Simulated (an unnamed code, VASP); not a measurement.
Si in VASP and in the unnamed code

INCAR

```
SYSTEM = Si
ALGO     = Normal         ! electronic algorithm
EDIFF    = 1E-6           ! SCF threshold, eV
ENCUT    = 520            ! plane-wave cutoff, eV
ISIF     = 2              ! what is computed and relaxed
ISMEAR   = 0              ! smearing method
LASPH    = .TRUE.         ! aspherical terms in the spheres
LCHARG   = .FALSE.        ! write CHGCAR
LREAL    = .FALSE.        ! projectors in reciprocal space
LWAVE    = .FALSE.        ! write WAVECAR
NBANDS   = 16             ! bands
NELM     = 60             ! most SCF steps
PREC     = Accurate       ! precision mode
SIGMA    = 0.03           ! smearing width, eV
```

File KPOINTS:

```
k-points
0
G
  12 12 6
  0 0 0
```

POSCAR

```
Si
1.0
    3.8537843876      0.0000000000      0.0000000000
   -1.9268921938      3.3374751803      0.0000000000
    0.0000000000      0.0000000000      6.1198096075
Si
4
Direct
    0.3333333333      0.6666666667      0.0678065120
    0.6666666667      0.3333333333      0.5678065120
    0.3333333333      0.6666666667      0.4321934880
    0.6666666667      0.3333333333      0.9321934880
```

Input for the unnamed code:

```yaml
crystal:
  lattice:
    - [3.8537843876, 0.0, 0.0]
    - [-1.9268921938, 3.3374751803, 0.0]
    - [0.0, 0.0, 6.1198096075]
  atoms:
    - { symbol: Si, position: [0.3333333333, 0.6666666667, 0.067806512] }
    - { symbol: Si, position: [0.6666666667, 0.3333333333, 0.567806512] }
    - { symbol: Si, position: [0.3333333333, 0.6666666667, 0.432193488] }
    - { symbol: Si, position: [0.6666666667, 0.3333333333, 0.932193488] }
basis:
  ecutwfc: 420
kpoints:
  mp_grid: { grid: [12, 12, 6] }
hamiltonian:
  xc: lda
  pseudopotentials: { kind: paw, paw: { folder: soft_1 } }
scf:
  occupations: { method: gaussian, width: 0.03 }
output:
  forces: true
  stress: true
  eigenvalues: true
```

Alike in both runs: task single point; functional LDA; k mesh 12 × 12 × 6; occupations gaussian, width 0.03 eV; no spin polarisation.

```csv
,VASP,unnamed code
version,VASP 6.6.1,unnamed code
potentials or method,"VASP PAW LDA potentials, release 64 (Si)","scalar-relativistic, plane waves, PAW"
plane-wave cutoff (eV),520,420
valence electrons in the cell,16,16
```

The unnamed code gave:

```
gap on the k mesh at the Fermi level (eV)                     : none
pressure (GPa)                                                : 0.8
traceless stress, the component that is largest in VASP (GPa) : 10.13
rms of the force components (eV/Å)                            : 0.858
```

Problem. What did VASP give for the same quantities?

Solution. gap on the k mesh at the Fermi level (eV): none; pressure (GPa): 0.9; traceless stress, the component that is largest in VASP (GPa): 10.15; rms of the force components (eV/Å): 0.857.

The unnamed code warns that its potentials were made for another functional, while VASP's fit it. LDA's correlation is that of Perdew and Zunger in VASP and of Perdew and Wang (1992) in the unnamed code. Atom by atom the forces differ by 0.001 eV/Å (rms over components). A gap of «none» marks a metal or a gap that the smearing closes.

Cost of the runs:

- unnamed code: 4.3 s of wall time on 2 threads of an Arm Neoverse N1, started by `dft run input.yaml --threads 2 --pin off --max-ram 4096MiB --backend cpu --events-out ev --progress --plain --runs-dir out`.

Each time is that of a single run on a shared host, so it is rough. A run may also have computed things that aren't shown. The unnamed code was a development build. These times show the scale of the cost.
